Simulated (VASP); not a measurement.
# MoS2 in VASP: single point with PBEsol+D3(BJ)

Aim: the single point of MoS2 with PBEsol+D3(BJ).

All numbers are computed with VASP 6.6.1; they aren't measurements. Logs are shortened: lines on timing, memory, paths and dates and some standing lists are left out, and cuts for length are marked.

## Step 1: The cell of the first run

The cell holds a slab with vacuum, 3 atoms: a = 3.174 Å, b = 3.174 Å, c = 25.900 Å, α = 90.00°, β = 90.00°, γ = 120.00°.

## Step 2: Single point, PBEsol+D3(BJ)

The input, INCAR:

```
SYSTEM = MoS2
PREC = Accurate ; ENCUT = 400
EDIFF = 1E-6 ; ISMEAR = 0
SIGMA = 0.04 ; LREAL = .False.
LASPH = .True. ; NELM = 120
ALGO = Normal ; ISIF = 2
LWAVE = .False. ; LCHARG = .False.
LDIPOL = .True. ; IDIPOL = 3
DIPOL = 0.5 0.5 0.365 ; GGA = PS
IVDW = 12 ; NBANDS = 20
GGA_COMPAT = .False. ; NELMDL = -8
```

The input, KPOINTS:

```
regular mesh
0
Gamma
  12 12 1
  0 0 0
```

The input, POSCAR:

```
MoS2
1.0
    3.1736134472      0.0000000000      0.0000000000
   -1.5868067236      2.7484298671      0.0000000000
    0.0000000000      0.0000000000     25.9000000000
S Mo
2 1
Direct
    0.6666666667      0.3333333333      0.3054971940
    0.6666666667      0.3333333333      0.4244756395
    0.3333333333      0.6666666667      0.3651056646
```

Potentials or basis: VASP PAW PBE potentials, release 64 (S, Mo_sv).

Launch:

```sh
cat potpaw_PBE.64/S/POTCAR potpaw_PBE.64/Mo_sv/POTCAR > POTCAR
mpirun -np 1 vasp_std > vasp.out
```

OUTCAR:

```text
SYSTEM = MoS2
   PREC = Accurate
   ENCUT = 400
   EDIFF = 1E-6
   ISMEAR = 0
   LREAL = .False.
   LASPH = .True.
   NELM = 120
   ISIF = 2
   GGA = PS
   IVDW = 12
   NELMDL = -8
 IVDW          = 12

 ion  position               nearest neighbor table
   1  0.667  0.333  0.305-   3 2.40   3 2.40   3 2.40
   2  0.667  0.333  0.424-   3 2.39   3 2.39   3 2.39
   3  0.333  0.667  0.365-   2 2.39   2 2.39   2 2.39   1 2.40   1 2.40   1 2.40

  LATTYP: Found a hexagonal cell.
 ALAT       =     3.1736134472
 C/A-ratio  =     8.1610443209

  Lattice vectors:

 A1 = (   3.1736134472,   0.0000000000,   0.0000000000)
 A2 = (  -1.5868067236,   2.7484298671,   0.0000000000)
 A3 = (   0.0000000000,   0.0000000000,  25.9000000000)

Analysis of symmetry for initial positions (statically):
=====================================================================
 Subroutine PRICEL returns:
 Original cell was already a primitive cell.

 Routine SETGRP: Setting up the symmetry group for a
 hexagonal supercell.

 Subroutine GETGRP returns: Found  6 space group operations
 (whereof  6 operations were pure point group operations)
 out of a pool of 24 trial point group operations.

The static configuration has the point symmetry C_3v.

Analysis of symmetry for dynamics (positions and initial velocities):
=====================================================================
 Subroutine PRICEL returns:
 Original cell was already a primitive cell.

 Routine SETGRP: Setting up the symmetry group for a
 hexagonal supercell.

 Subroutine GETGRP returns: Found  6 space group operations
 (whereof  6 operations were pure point group operations)
 out of a pool of 24 trial point group operations.

The dynamic configuration has the point symmetry C_3v.

 Subroutine INISYM returns: Found  6 space group operations
 (whereof  6 operations are pure point group operations),
 and found     1 'primitive' translations

----------------------------------------------------------------------------------------

                                     Primitive cell

  volume of cell :     225.9116

  direct lattice vectors                    reciprocal lattice vectors
     3.173613447  0.000000000  0.000000000     0.315098236  0.181922052  0.000000000
    -1.586806724  2.748429867  0.000000000     0.000000000  0.363844103  0.000000000
     0.000000000  0.000000000 25.900000000     0.000000000  0.000000000  0.038610039

  length of vectors
     3.173613447  3.173613447 25.900000000     0.363844103  0.363844103  0.038610039

  position of ions in fractional coordinates (direct lattice)
     0.666666667  0.333333333  0.305497194
     0.666666667  0.333333333  0.424475640
     0.333333333  0.666666667  0.365105665

  ion indices of the primitive-cell ions
   primitive index   ion index
                 1           1
                 2           2
                 3           3

----------------------------------------------------------------------------------------

 KPOINTS: regular mesh

Automatic generation of k-mesh.
 Grid dimensions read from file:
 generate k-points for:   12   12    1

 Generating k-lattice:

  Cartesian coordinates                     Fractional coordinates (reciprocal lattice)
     0.026258186  0.015160171  0.000000000     0.083333333 -0.000000000  0.000000000
     0.000000000  0.030320342  0.000000000     0.000000000  0.083333333  0.000000000
     0.000000000  0.000000000  0.038610039     0.000000000  0.000000000  1.000000000

  Length of vectors
     0.030320342  0.030320342  0.038610039

  Shift w.r.t. Gamma in fractional coordinates (k-lattice)
     0.000000000  0.000000000  0.000000000

 Subroutine IBZKPT returns following result:
 ===========================================

 Found     19 irreducible k-points:

 Following reciprocal coordinates:
            Coordinates               Weight
  0.000000  0.000000  0.000000      1.000000
  0.083333 -0.000000  0.000000      6.000000
  0.166667  0.000000  0.000000      6.000000
  0.250000 -0.000000  0.000000      6.000000
  0.333333 -0.000000  0.000000      6.000000
  0.416667  0.000000  0.000000      6.000000
[... 11 lines left out ...]
  0.333333  0.250000  0.000000     12.000000
  0.333333  0.333333  0.000000      2.000000
   k-points           NKPTS =     19   k-points in BZ     NKDIM =     19   number of bands    NBANDS=     20
   number of dos      NEDOS =    301   number of ions     NIONS =      3
   total plane-waves  NPLWV = 103680
   dimension x,y,z NGX =    24 NGY =   24 NGZ =  180
   dimension x,y,z NGXF=    48 NGYF=   48 NGZF=  360
   ions per type =               2   1
   NGX,Y,Z   is equivalent  to a cutoff of  12.57, 12.57, 11.55 a.u.
   NGXF,Y,Z  is equivalent  to a cutoff of  25.14, 25.14, 23.11 a.u.
 SYSTEM =  MoS2
   PREC   = accura    normal or accurate (medium, high low for compatibility)
   ISTART =      0    job   : 0-new  1-cont  2-samecut
   ICHARG =      2    charge: 1-file 2-atom 10-const
   ISPIN  =      1    spin polarized calculation?
   LNONCOLLINEAR =      F non collinear calculations
   LSORBIT =      F    spin-orbit coupling
   LASPH  =      T    aspherical Exc in radial PAW
   ENCUT  =  400.0 eV  29.40 Ry    5.42 a.u.   5.18  5.18 42.24*2*pi/ulx,y,z
   NELM   =    120;   NELMIN=  2; NELMDL= -8     # of ELM steps
   EDIFF  = 0.1E-05   stopping-criterion for ELM
   LREAL  =      F    real-space projection
   EDIFFG = 0.1E-04   stopping-criterion for IOM
   NSW    =      0    number of steps for IOM
   IBRION =     -1    ionic relax: 0-MD 1-quasi-New 2-CG
   NFREE  =      0    steps in history (QN), initial steepest desc. (CG)
   ISIF   =      2    stress and relaxation
   ISYM   =      2    0-nonsym 1-usesym 2-fastsym
   POTIM  = 0.5000    time-step for ionic-motion
   TEBEG  =    0.0;   TEEND  =   0.0 temperature during run
   PSTRESS=    0.0 pullay stress
   NELECT =      26.0000    total number of electrons
   NUPDOWN=      -1.0000    fix difference up-down
   EMIN   =  10.00;   EMAX   =-10.00  energy-range for DOS
   EFERMI =   0.00;   METHOD = LEGACY
   ISMEAR =     0;   SIGMA  =   0.04  broadening in eV -4-tet -1-fermi 0-gaus
   EFERMI_NEDOS =   21; number of points for ismear=-14 and -15
   IALGO  =     38    algorithm
   IMIX   =      4    mixing-type and parameters
     AMIX     =   0.40;   BMIX     =  1.00
     AMIX_MAG =   1.60;   BMIX_MAG =  1.00
  volume/ion in A,a.u.               =      75.30       508.18
  Fermi-wavevector in a.u.,A,eV,Ry     =   0.796318  1.504823  8.627756  0.634122
  Thomas-Fermi vector in A             =   1.902817
   LORBIT       =      0    0 simple, 1 ext, 2 COOP (PROOUT), +10 PAW based schemes
   GGA     = PS    functional components
   LHFCALC =     F    Hartree Fock is set to
   AEXX    =    0.0000 exact exchange contribution
   IVDW    =    12    specifies the selected vdW correction
   LEPSILON=     F    determine dielectric tensor
   LRPA    =     F    only Hartree local field effects (RPA)
 non-spin polarized calculation
 Gauss-broadening in eV      SIGMA  =   0.04
  energy-cutoff  :      400.00
  volume of cell :      225.91
 maximum number of plane-waves:      4135
 NGX is ok and might be reduce to    24
   NGX = 11   NGY = 11   NGZ = 85

 dipolmoment           0.000000      0.000000     -0.000024 electrons x Angstroem

 number of electron      25.9999998 magnetization

 dipolmoment           0.000000      0.000000      0.000255 electrons x Angstroem

 Free energy of the ion-electron system (eV)
  ---------------------------------------------------
  ext. energy  EPLUGINS =         0.00000000
  ---------------------------------------------------
  free energy    TOTEN  =       -23.41231049 eV

  energy without entropy =      -23.41231049  energy(sigma->0) =      -23.41231049

 E-fermi :  -2.6250     XC(G=0):  -2.9702

 val. band max:       -2.8964928406   @ k =   0.0000   0.0000   0.0000
 cond. band min:      -1.3142343230   @ k =   0.3333   0.3333   0.0000
 fundamental gap:      1.5822585176
 Fermi energy:        -2.6249675408

 k-point     1 :       0.0000    0.0000    0.0000
  band No.  band energies     occupation
      1     -63.6850      2.00000
      2     -37.8792      2.00000
      3     -37.6586      2.00000
      4     -37.6586      2.00000
      5     -17.1166      2.00000
      6     -15.7149      2.00000
[... 12 lines left out ...]
     19       2.7389      0.00000
     20       3.1080      0.00000

 k-point     2 :       0.0833   -0.0000    0.0000
  band No.  band energies     occupation
      1     -63.6823      2.00000
      2     -37.8738      2.00000
      3     -37.6856      2.00000
      4     -37.6647      2.00000
      5     -17.0110      2.00000
      6     -15.6739      2.00000
[... 12 lines left out ...]
     19       2.8751      0.00000
     20       3.2958      0.00000

 k-point     3 :       0.1667    0.0000    0.0000
  band No.  band energies     occupation
      1     -63.6750      2.00000
      2     -37.8592      2.00000
      3     -37.7591      2.00000
      4     -37.6813      2.00000
      5     -16.7110      2.00000
      6     -15.5576      2.00000
[... 12 lines left out ...]
     19       3.2733      0.00000
     20       3.7204      0.00000

 k-point     4 :       0.2500   -0.0000    0.0000
  band No.  band energies     occupation
      1     -63.6651      2.00000
      2     -37.8582      2.00000
      3     -37.8393      2.00000
      4     -37.7042      2.00000
      5     -16.2675      2.00000
      6     -15.3871      2.00000
[... 12 lines left out ...]
     19       3.8974      0.00000
     20       4.3832      0.00000

 k-point     5 :       0.3333   -0.0000    0.0000
  band No.  band energies     occupation
      1     -63.6551      2.00000
      2     -37.9558      2.00000
      3     -37.8192      2.00000
      4     -37.7268      2.00000
      5     -15.7707      2.00000
      6     -15.1999      2.00000
[... 12 lines left out ...]
     19       4.5873      0.00000
     20       4.9984      0.00000

 k-point     6 :       0.4167    0.0000    0.0000
  band No.  band energies     occupation
      1     -63.6478      2.00000
      2     -38.0262      2.00000
      3     -37.8046      2.00000
      4     -37.7435      2.00000
      5     -15.3579      2.00000
      6     -15.0498      2.00000
[... 12 lines left out ...]
     19       4.8588      0.00000
     20       5.0944      0.00000

 k-point     7 :       0.5000   -0.0000    0.0000
  band No.  band energies     occupation
      1     -63.6451      2.00000
      2     -38.0517      2.00000
      3     -37.7991      2.00000
      4     -37.7495      2.00000
      5     -15.1926      2.00000
      6     -14.9915      2.00000
[... 12 lines left out ...]
     19       4.9531      0.00000
     20       5.3861      0.00000
[... 162 lines left out ...]
 k-point    15 :       0.3333    0.1667    0.0000
  band No.  band energies     occupation
      1     -63.6451      2.00000
      2     -38.0029      2.00000
      3     -37.8004      2.00000
      4     -37.7992      2.00000
      5     -15.2131      2.00000
      6     -14.9724      2.00000
[... 12 lines left out ...]
     19       5.7493      0.00000
     20       5.7605      0.00000

 k-point    16 :       0.4167    0.1667    0.0000
  band No.  band energies     occupation
      1     -63.6428      2.00000
      2     -38.0197      2.00000
      3     -37.8110      2.00000
      4     -37.7945      2.00000
      5     -15.0687      2.00000
      6     -14.9161      2.00000
[... 12 lines left out ...]
     19       6.2538      0.00000
     20       6.2773      0.00000

 k-point    17 :       0.2500    0.2500    0.0000
  band No.  band energies     occupation
      1     -63.6451      2.00000
      2     -37.9797      2.00000
      3     -37.8241      2.00000
      4     -37.7991      2.00000
      5     -15.2199      2.00000
      6     -14.9660      2.00000
[... 12 lines left out ...]
     19       5.4637      0.00000
     20       5.7804      0.00000

 k-point    18 :       0.3333    0.2500    0.0000
  band No.  band energies     occupation
      1     -63.6414      2.00000
      2     -37.9847      2.00000
      3     -37.8632      2.00000
      4     -37.7918      2.00000
      5     -14.9971      2.00000
      6     -14.8699      2.00000
[... 12 lines left out ...]
     19       5.3040      0.00000
     20       6.3988      0.00000

 k-point    19 :       0.3333    0.3333    0.0000
  band No.  band energies     occupation
      1     -63.6401      2.00000
      2     -37.9560      2.00000
      3     -37.9082      2.00000
      4     -37.7891      2.00000
      5     -14.9169      2.00000
      6     -14.8289      2.00000
[... 12 lines left out ...]
     19       4.7186      0.00000
     20       6.6944      0.00000

------------------------ aborting loop because EDIFF is reached ----------------------------------------

 vacuum level on the upper side and lower side of the slab       (xc-potential included)        -0.005        -0.010

 Edisp (eV)   -0.72482

 E8    (eV) :    -0.4753

  FORCE on cell =-STRESS in cart. coord.  units (eV):
  Direction    XX          YY          ZZ          XY          YZ          ZX
  --------------------------------------------------------------------------------------
  -------------------------------------------------------------------------------------
  Total      -1.66254    -1.66254     0.12135     0.00000    -0.00000    -0.00000
  in kB     -11.79086   -11.79086     0.86061     0.00000    -0.00000    -0.00000
  external pressure =       -7.57 kB  Pullay stress =        0.00 kB

 VOLUME and BASIS-vectors are now :
 -----------------------------------------------------------------------------
  energy-cutoff  :      400.00
  volume of cell :      225.91
      direct lattice vectors                 reciprocal lattice vectors
     3.173613447  0.000000000  0.000000000     0.315098236  0.181922052  0.000000000
    -1.586806724  2.748429867  0.000000000     0.000000000  0.363844103  0.000000000
     0.000000000  0.000000000 25.900000000     0.000000000  0.000000000  0.038610039

 POSITION                                       TOTAL-FORCE (eV/Angst)
 -----------------------------------------------------------------------------------
      1.58681      0.91614      7.91238        -0.000000      0.000000     -0.028229
      1.58681      0.91614     10.99392         0.000000      0.000000      0.125106
     -0.00000      1.83229      9.45624        -0.000000     -0.000000     -0.096877
 -----------------------------------------------------------------------------------
    total drift:                                0.000000     -0.000000      0.000055

  FREE ENERGIE OF THE ION-ELECTRON SYSTEM (eV)
  ---------------------------------------------------
  free  energy   TOTEN  =       -24.1371257760 eV

  energy  without entropy=      -24.1371257760  energy(sigma->0) =      -24.13712578

 vacuum level on the upper side and lower side of the slab         3.012         3.007
```

It took 2 min on 1 thread of Intel Xeon (Emerald Rapids), shared host; peak memory 0.3 GiB.

Results:

```
Free energy                : -24.1371 eV
Largest force              : 0.125 eV/Å
Band gap on the k mesh     : 1.58 eV (least direct gap 1.68 eV)
Dispersion energy per atom : -0.242 eV
```

Forces in eV/Å, atoms in the order of the input:
```
S    0.000  0.000 -0.028
S    0.000  0.000  0.125
Mo   0.000  0.000 -0.097
```

Caveat: the PAW data sets were made with another functional, which shifts forces and pressure a little.
